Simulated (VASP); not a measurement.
# Nb (Im-3m) in VASP: single point with LDA

Aim: the single point of Nb with LDA.

All numbers are computed with VASP 6.6.1; they aren't measurements. Logs are shortened: lines on timing, memory, paths and dates and some standing lists are left out, and cuts for length are marked.

**1. The cell of the first run**

Symmetry: Im-3m, No. 229, cubic system. The conventional cell has a = 3.247 Å, b = 3.247 Å, c = 3.247 Å, α = 90.00°, β = 90.00°, γ = 90.00°. Within 3.7 Å of Nb (site symmetry m-3m) lie 14 Nb at 2.81 to 3.25 Å.

**2. Single point, LDA (17.12 Å³/atom)**

File INCAR:

```
SYSTEM = Nb
PREC     = Accurate       ! precision mode
ENCUT    = 500            ! plane-wave cutoff, eV
EDIFF    = 1E-6           ! SCF threshold, eV
ISMEAR   = 0              ! smearing method
SIGMA    = 0.05           ! smearing width, eV
LREAL    = .FALSE.        ! projectors in reciprocal space
LASPH    = .TRUE.         ! aspherical terms in the spheres
NELM     = 120            ! most SCF steps
ALGO     = Normal         ! electronic algorithm
ISIF     = 2              ! what is computed and relaxed
LWAVE    = .FALSE.        ! write WAVECAR
LCHARG   = .FALSE.        ! write CHGCAR
NBANDS   = 12             ! bands
GGA_COMPAT= .FALSE.
```

File KPOINTS:

```
regular mesh
0
G
  18 18 18
  0 0 0
```

File POSCAR:

```
Nb
1.0
   -1.6237238895      1.6237238895      1.6237238895
    1.6237238895     -1.6237238895      1.6237238895
    1.6237238895      1.6237238895     -1.6237238895
Nb
1
Direct
    0.0000000000      0.0000000000      0.0000000000
```

Potentials or basis: VASP PAW LDA potentials, release 64 (Nb_sv).

Launch:

```sh
$ cat potpaw_LDA.64/Nb_sv/POTCAR > POTCAR
$ mpirun -np 1 vasp_std > vasp.out
```

OUTCAR:

```text
SYSTEM = Nb
   PREC = Accurate
   ENCUT = 500
   EDIFF = 1E-6
   ISMEAR = 0
   LREAL = .FALSE.
   LASPH = .TRUE.
   NELM = 120
   ISIF = 2

 ion  position               nearest neighbor table
   1  0.000  0.000  0.000-

  LATTYP: Found a body centered cubic cell.
 ALAT       =     3.2474477790

  Lattice vectors:

 A1 = (  -1.6237238895,   1.6237238895,   1.6237238895)
 A2 = (   1.6237238895,  -1.6237238895,   1.6237238895)
 A3 = (   1.6237238895,   1.6237238895,  -1.6237238895)

Analysis of symmetry for initial positions (statically):
=====================================================================
 Subroutine PRICEL returns:
 Original cell was already a primitive cell.

 Routine SETGRP: Setting up the symmetry group for a
 body centered cubic supercell.

 Subroutine GETGRP returns: Found 48 space group operations
 (whereof 48 operations were pure point group operations)
 out of a pool of 48 trial point group operations.

The static configuration has the point symmetry O_h .

Analysis of symmetry for dynamics (positions and initial velocities):
=====================================================================
 Subroutine PRICEL returns:
 Original cell was already a primitive cell.

 Routine SETGRP: Setting up the symmetry group for a
 body centered cubic supercell.

 Subroutine GETGRP returns: Found 48 space group operations
 (whereof 48 operations were pure point group operations)
 out of a pool of 48 trial point group operations.

The dynamic configuration has the point symmetry O_h .

 Subroutine INISYM returns: Found 48 space group operations
 (whereof 48 operations are pure point group operations),
 and found     1 'primitive' translations

----------------------------------------------------------------------------------------

                                     Primitive cell

  volume of cell :      17.1237

  direct lattice vectors                    reciprocal lattice vectors
    -1.623723889  1.623723889  1.623723889     0.000000000  0.307934128  0.307934128
     1.623723889 -1.623723889  1.623723889     0.307934128  0.000000000  0.307934128
     1.623723889  1.623723889 -1.623723889     0.307934128  0.307934128  0.000000000

  length of vectors
     2.812372274  2.812372274  2.812372274     0.435484620  0.435484620  0.435484620

  position of ions in fractional coordinates (direct lattice)
     0.000000000  0.000000000  0.000000000

  ion indices of the primitive-cell ions
   primitive index   ion index
                 1           1

----------------------------------------------------------------------------------------

 KPOINTS: regular mesh

Automatic generation of k-mesh.
 Grid dimensions read from file:
 generate k-points for:   18   18   18

 Generating k-lattice:

  Cartesian coordinates                     Fractional coordinates (reciprocal lattice)
     0.000000000  0.017107452  0.017107452     0.055555556  0.000000000  0.000000000
     0.017107452  0.000000000  0.017107452     0.000000000  0.055555556  0.000000000
     0.017107452  0.017107452  0.000000000     0.000000000  0.000000000  0.055555556

  Length of vectors
     0.024193590  0.024193590  0.024193590

  Shift w.r.t. Gamma in fractional coordinates (k-lattice)
     0.000000000  0.000000000  0.000000000

 Subroutine IBZKPT returns following result:
 ===========================================

 Found    195 irreducible k-points:

 Following reciprocal coordinates:
            Coordinates               Weight
  0.000000  0.000000  0.000000      1.000000
  0.055556  0.000000  0.000000     12.000000
  0.111111  0.000000  0.000000     12.000000
  0.166667  0.000000  0.000000     12.000000
  0.222222  0.000000  0.000000     12.000000
  0.277778  0.000000  0.000000     12.000000
[... 16 lines left out ...]
  0.333333  0.111111  0.000000     48.000000
  0.388889  0.111111  0.000000     48.000000
 [... further k-points ...]
   k-points           NKPTS =    195   k-points in BZ     NKDIM =    195   number of bands    NBANDS=     12
   number of dos      NEDOS =    301   number of ions     NIONS =      1
   total plane-waves  NPLWV =  13824
   dimension x,y,z NGX =    24 NGY =   24 NGZ =   24
   dimension x,y,z NGXF=    48 NGYF=   48 NGZF=   48
   ions per type =               1
   NGX,Y,Z   is equivalent  to a cutoff of  14.19, 14.19, 14.19 a.u.
   NGXF,Y,Z  is equivalent  to a cutoff of  28.37, 28.37, 28.37 a.u.
 SYSTEM =  Nb
   PREC   = accura    normal or accurate (medium, high low for compatibility)
   ISTART =      0    job   : 0-new  1-cont  2-samecut
   ICHARG =      2    charge: 1-file 2-atom 10-const
   ISPIN  =      1    spin polarized calculation?
   LNONCOLLINEAR =      F non collinear calculations
   LSORBIT =      F    spin-orbit coupling
   LASPH  =      T    aspherical Exc in radial PAW
   ENCUT  =  500.0 eV  36.75 Ry    6.06 a.u.   5.13  5.13  5.13*2*pi/ulx,y,z
   NELM   =    120;   NELMIN=  2; NELMDL= -5     # of ELM steps
   EDIFF  = 0.1E-05   stopping-criterion for ELM
   LREAL  =      F    real-space projection
   EDIFFG = 0.1E-04   stopping-criterion for IOM
   NSW    =      0    number of steps for IOM
   IBRION =     -1    ionic relax: 0-MD 1-quasi-New 2-CG
   NFREE  =      0    steps in history (QN), initial steepest desc. (CG)
   ISIF   =      2    stress and relaxation
   ISYM   =      2    0-nonsym 1-usesym 2-fastsym
   POTIM  = 0.5000    time-step for ionic-motion
   TEBEG  =    0.0;   TEEND  =   0.0 temperature during run
   PSTRESS=    0.0 pullay stress
   NELECT =      13.0000    total number of electrons
   NUPDOWN=      -1.0000    fix difference up-down
   EMIN   =  10.00;   EMAX   =-10.00  energy-range for DOS
   EFERMI =   0.00;   METHOD = LEGACY
   ISMEAR =     0;   SIGMA  =   0.05  broadening in eV -4-tet -1-fermi 0-gaus
   EFERMI_NEDOS =   21; number of points for ismear=-14 and -15
   IALGO  =     38    algorithm
   IMIX   =      4    mixing-type and parameters
     AMIX     =   0.40;   BMIX     =  1.00
     AMIX_MAG =   1.60;   BMIX_MAG =  1.00
  volume/ion in A,a.u.               =      17.12       115.56
  Fermi-wavevector in a.u.,A,eV,Ry     =   1.493449  2.822210 30.346303  2.230390
  Thomas-Fermi vector in A             =   2.605848
   LORBIT       =      0    0 simple, 1 ext, 2 COOP (PROOUT), +10 PAW based schemes
   GGA     = CA    functional components
   LHFCALC =     F    Hartree Fock is set to
   AEXX    =    0.0000 exact exchange contribution
   IVDW    =     0    specifies the selected vdW correction
   LEPSILON=     F    determine dielectric tensor
   LRPA    =     F    only Hartree local field effects (RPA)
 non-spin polarized calculation
 Gauss-broadening in eV      SIGMA  =   0.05
  energy-cutoff  :      500.00
  volume of cell :       17.12
 maximum number of plane-waves:       466
 NGX is ok and might be reduce to    24

 number of electron      13.0000001 magnetization

 Free energy of the ion-electron system (eV)
  ---------------------------------------------------
  ext. energy  EPLUGINS =         0.00000000
  ---------------------------------------------------
  free energy    TOTEN  =       -11.25580237 eV

  energy without entropy =      -11.25422948  energy(sigma->0) =      -11.25501593

 E-fermi :  11.7159     XC(G=0): -12.9773

 val. band max:       11.7140637346   @ k =   0.1111   0.0000   0.0000
 cond. band min:      11.7356739952   @ k =  -0.2778   0.2778   0.1667
 fundamental gap:      0.0216102607
 Fermi energy:        11.7158870103

 k-point     1 :       0.0000    0.0000    0.0000
  band No.  band energies     occupation
      1     -42.2985      2.00000
      2     -17.6276      2.00000
      3     -17.6276      2.00000
      4     -17.6276      2.00000
      5       5.7073      2.00000
      6      12.0351      0.00000
      7      12.0351      0.00000
      8      12.0351      0.00000
      9      15.1097      0.00000
     10      15.1097      0.00000
     11      26.0891      0.00000
     12      26.0891      0.00000

 k-point     2 :       0.0556    0.0000    0.0000
  band No.  band energies     occupation
      1     -42.2895      2.00000
      2     -17.6806      2.00000
      3     -17.6435      2.00000
      4     -17.6281      2.00000
      5       5.8438      2.00000
      6      11.9496      0.00000
      7      12.0161      0.00000
      8      12.1662      0.00000
      9      14.9730      0.00000
     10      15.1091      0.00000
     11      26.2059      0.00000
     12      26.3243      0.00000

 k-point     3 :       0.1111    0.0000    0.0000
  band No.  band energies     occupation
      1     -42.2634      2.00000
      2     -17.8312      2.00000
      3     -17.6889      2.00000
      4     -17.6296      2.00000
      5       6.2332      2.00000
      6      11.7141      1.04113
      7      11.9354      0.00000
      8      12.5547      0.00000
      9      14.6840      0.00000
     10      15.1146      0.00000
     11      26.4989      0.00000
     12      27.0066      0.00000
[... 286 lines left out ...]
 k-point    23 :       0.3333    0.1111    0.0000
  band No.  band energies     occupation
      1     -42.0166      2.00000
      2     -19.0271      2.00000
      3     -18.1264      2.00000
      4     -17.7121      2.00000
      5       8.3078      2.00000
      6      10.1576      2.00000
      7      12.3839      0.00000
      8      14.8931      0.00000
      9      15.9715      0.00000
     10      18.0052      0.00000
     11      24.6916      0.00000
     12      25.7043      0.00000

 k-point    24 :       0.3889    0.1111    0.0000
  band No.  band energies     occupation
      1     -41.9908      2.00000
      2     -19.1377      2.00000
      3     -18.1787      2.00000
      4     -17.7147      2.00000
      5       8.1871      2.00000
      6      10.0291      2.00000
      7      13.0142      0.00000
      8      15.0187      0.00000
      9      16.1964      0.00000
     10      18.9053      0.00000
     11      24.1643      0.00000
     12      24.7500      0.00000

 [... further k-points ...]

------------------------ aborting loop because EDIFF is reached ----------------------------------------

  FORCE on cell =-STRESS in cart. coord.  units (eV):
  Direction    XX          YY          ZZ          XY          YZ          ZX
  --------------------------------------------------------------------------------------
  -------------------------------------------------------------------------------------
  Total       -0.0194382     -0.0194382     -0.0194382      0.0000000      0.0000000     -0.0000000
  in kB       -1.8187363     -1.8187363     -1.8187363      0.0000000      0.0000000     -0.0000000
  external PRESSURE =      -1.8187363 kB  Pullay stress =       0.0000000 kB

 VOLUME and BASIS-vectors are now :
 -----------------------------------------------------------------------------
  energy-cutoff  :      500.00
  volume of cell :       17.12
      direct lattice vectors                 reciprocal lattice vectors
    -1.623723889  1.623723889  1.623723889     0.000000000  0.307934128  0.307934128
     1.623723889 -1.623723889  1.623723889     0.307934128  0.000000000  0.307934128
     1.623723889  1.623723889 -1.623723889     0.307934128  0.307934128  0.000000000

 POSITION                                       TOTAL-FORCE (eV/Angst)
 -----------------------------------------------------------------------------------
      0.00000      0.00000      0.00000        -0.000000      0.000000     -0.000000
 -----------------------------------------------------------------------------------
    total drift:                                0.000000      0.000000     -0.000000

  FREE ENERGIE OF THE ION-ELECTRON SYSTEM (eV)
  ---------------------------------------------------
  free  energy   TOTEN  =       -11.2558023694 eV

  energy  without entropy=      -11.2542294814  energy(sigma->0) =      -11.25501593
```

It took 30 s on 1 thread of Intel Xeon 8481C, shared host; peak memory 0.16 GiB.

Results:

```
Free energy            : -11.2558 eV
Pressure               : -0.2 GPa
Band gap on the k mesh : zero (an odd number of electrons rules out a gap without spin polarisation)
```

Levels at points of the mesh, in eV from the Fermi level:
```
           k point  band 3  band 4  band 5  band 6  band 7  band 8  band 9  band 10
(0.00, 0.00, 0.00)  -29.34  -29.34   -6.01    0.32    0.32    0.32    3.39     3.39
(0.50, 0.00, 0.00)  -29.85  -29.36   -3.95   -1.84    2.61    3.46    4.18     6.82
(0.50, 0.50, 0.50)  -30.44  -30.44   -4.04   -4.04    5.97    5.97    5.97     9.52
```

The gap in the log of VASP goes by the Fermi energy; the results here count the filled bands.